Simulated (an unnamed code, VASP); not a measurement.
# AgCl: VASP beside the unnamed code

File POSCAR:

```
AgCl
1.0
    0.0311979375      2.7731500000      2.7731500000
    2.8043479375      0.0000000000      2.8043479375
    2.7731500000      2.7731500000      0.0311979375
Ag Cl
1 1
Direct
    0.5000000000      0.5000000000      0.5000000000
    0.0000000000      0.0000000000      0.0000000000
```

INCAR.step1

```
SYSTEM = AgCl
ALGO = Normal ; EDIFF = 1E-4
ENCUT = 520 ; GGA = PE
ISMEAR = 0 ; LASPH = .True.
LCHARG = .False. ; LREAL = .False.
LWAVE = .True. ; NBANDS = 16
NELM = 60 ; PREC = Accurate
SIGMA = 0.05
```

The input INCAR.step2:

```
SYSTEM = AgCl
ALGO = Normal ; EDIFF = 1E-7
ENCUT = 520 ; ISIF = 2
ISMEAR = 0 ; ISTART = 1
LASPH = .True. ; LCHARG = .False.
LMIXTAU = .True. ; LREAL = .False.
LWAVE = .False. ; METAGGA = R2SCAN
NBANDS = 16 ; NELM = 60
PREC = Accurate ; SIGMA = 0.05
```

KPOINTS

```
k-points
0
Gamma
  8 8 8
  0 0 0
```

Input for the unnamed code:

```yaml
crystal:
  lattice:
    - [0.0311979375, 2.77315, 2.77315]
    - [2.8043479375, 0.0, 2.8043479375]
    - [2.77315, 2.77315, 0.0311979375]
  atoms:
    - { symbol: Ag, position: [0.5, 0.5, 0.5] }
    - { symbol: Cl, position: [0.0, 0.0, 0.0] }
basis:
  ecutwfc: 500
kpoints:
  mp_grid: { grid: [8, 8, 8] }
hamiltonian:
  xc: r2scan
scf:
  occupations: { method: gaussian, width: 0.05 }
output:
  forces: true
  stress: true
  eigenvalues: true
```

Change from the starting cell: strain +0.0225 x Voigt [0, 0, 0, 0, 1, 0], atoms carried along.

Alike in both runs: task single point; functional r2SCAN; k mesh 8 × 8 × 8; occupations gaussian, width 0.05 eV; no spin polarisation.

|  | VASP | unnamed code |
| --- | --- | --- |
| version | VASP 6.6.1 | unnamed code |
| potentials or method | VASP PAW PBE potentials, release 64 (Ag, Cl) | scalar-relativistic, plane waves, PAW |
| plane-wave cutoff (eV) | 520 | 500 |
| valence electrons in the cell | 18 | 26 |

```csv
,VASP,unnamed code,unnamed code less VASP
gap on the k mesh at the Fermi level (eV),1.40,1.45,+0.053
least direct gap on the mesh (eV),3.68,3.73,+0.044
pressure (GPa),-0.1,0.0,+0.08
"traceless stress, the component that is largest in VASP (GPa)",-0.12,-0.13,-0.005
```

VASP's potentials were made for PBE, not for r2SCAN. The functional is the same, so the differences come from potentials, cutoffs and numerics. VASP's potentials hold 18 valence electrons a cell and the unnamed code's 26, so a difference there can come from the potentials and not from the codes.

How long it took:

- unnamed code: 11 s of wall time on 1 thread of an Arm Neoverse V1, started by `dft run input.yaml --threads 1 --pin off --max-ram 2560MiB --backend cpu --events-out ev --progress --plain --runs-dir out`.

Each time is that of a single run on a shared host, so it is rough. A time includes anything else that the run computed. The unnamed code was a development build. These times show the scale of the cost.
